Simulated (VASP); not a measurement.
Here is a VASP 6.6.1 calculation.

Contents of INCAR:

```
SYSTEM = MnSi2H2
PREC = Accurate
ENCUT = 520
EDIFF = 1E-6
ISMEAR = -1
SIGMA = 0.1
LREAL = .False.
LASPH = .True.
NELM = 100
ALGO = Normal
ISIF = 2
LWAVE = .False.
LCHARG = .False.
GGA = PE
NBANDS = 34
```

The input KPOINTS:

```
regular mesh
0
Gamma
  6 6 6
  0 0 0
```

The input POSCAR:

```
MnSi2H2
1.0
    0.0000000000      3.4577190000      0.0000000000
    4.3998100000     -1.7288600000      0.0000000000
   -0.3765280000      1.7288600000     -7.3062320000
Si Mn H
4 2 4
Direct
    0.3509000000      0.2650000000      0.5632000000
    0.6491000000      0.7350000000      0.4368000000
    0.4970000000      0.8706000000      0.8766000000
    0.5030000000      0.1294000000      0.1234000000
    0.2727000000      0.9178000000      0.3724000000
    0.7273000000      0.0822000000      0.6276000000
    0.9982500000      0.6704400000      0.6739400000
    0.0017500000      0.3295600000      0.3260600000
    0.1890400000      0.2697600000      0.8916800000
    0.8109600000      0.7302400000      0.1083200000
```

Potentials or basis: VASP PAW PBE potentials, release 64 (Si, Mn_pv, H).

Command:

```sh
$ cat potpaw_PBE.64/Si/POTCAR potpaw_PBE.64/Mn_pv/POTCAR potpaw_PBE.64/H/POTCAR > POTCAR
$ mpirun -np 1 vasp_std > vasp.out
```

Task: What does it give for the largest force?

Result: 6.450 eV/Å.

Task: Predict the band gap on the k mesh.

Result: Zero (bands 23 and 24 overlap by 0.74 eV).

Task: What does it give for the pressure?

Result: 30.4 GPa.

Forces in eV/Å, atoms in the order of the input:
```
Si   6.408  0.000 -0.735
Si  -6.408  0.000  0.735
Si  -3.356  0.000  0.847
Si   3.356  0.000 -0.847
Mn   0.109  0.000  3.448
Mn  -0.109  0.000 -3.448
H   -0.062  0.000 -0.192
H    0.062  0.000  0.192
H   -0.123  0.000  0.094
H    0.123  0.000 -0.094
```

Caveat: the cell stands under pressure; the run has no spin polarisation; forces of over 1 eV/Å act on the atoms, so gaps and moduli don't describe the material at rest. Spin polarisation is off, so any magnetic state and its effect on volume and gap are missing.

The PBE single point behind this (10 atoms in its input) took 3.4 min of wall time on one MPI rank of Intel Xeon Platinum 8259CL (Skylake/Cascade Lake). The host was shared, so the time is rough.
